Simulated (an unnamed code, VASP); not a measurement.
Two plane-wave programs on ScBr

```
CELL_PARAMETERS angstrom
0.00000 2.89392 2.89392
2.89392 0.00000 2.89392
2.89392 2.89392 0.00000
ATOMIC_POSITIONS crystal
Br 0.50000 0.50000 0.50000
Sc 0.00000 0.00000 0.00000
```

Alike in both runs: task relaxation of cell and atoms; functional PBEsol; k mesh 5 × 5 × 5; occupations gaussian, width 0.0356 eV; no spin polarisation.

|  | VASP | unnamed code |
| --- | --- | --- |
| version | VASP 6.6.1 | unnamed code |
| potentials or method | VASP PAW PBE potentials, release 64 (Br, Sc_sv), cutoff 500 eV | PAW plane waves |
| valence electrons in the cell | 18 | 18 |

The unnamed code gave:

- gap on the k mesh at the Fermi level, each at its own relaxed structure (eV): none
- relaxed volume (Å³/atom): 20.62
- relaxed length of the cell vector where the two differ most (Å): 3.878

Task: What did VASP give for the same quantities?

Result: gap on the k mesh at the Fermi level, each at its own relaxed structure (eV): none; relaxed volume (Å³/atom): 20.73; relaxed length of the cell vector where the two differ most (Å): 3.885.

VASP's potentials were made for PBE, not for PBEsol. A gap of «none» marks a metal or a gap that the smearing closes.

The k mesh is coarse, so the values compare programs but aren't converged. Noted on VASP's run: too few bands were computed for a metal, which touches its energy and stress.

How long it took:

|  | VASP | unnamed code |
| --- | --- | --- |
| wall time | not given | 3.9 s |
| run on | 1 core | 1 thread |
| processor | AMD EPYC 7R43 (Zen 3) | Intel Xeon Platinum 8488C (Sapphire Rapids) |
| launch command | `mpirun -np 1 vasp_std > vasp.out` | `dft run input.yaml --threads 1 --pin off --max-ram 2560MiB --backend cpu --events-out ev --progress --plain --runs-dir out` |

Each run was timed once on a host shared with other jobs, which can slow it. The unnamed code's time covers its whole relaxation, of 5 steps. The unnamed code was a development build.
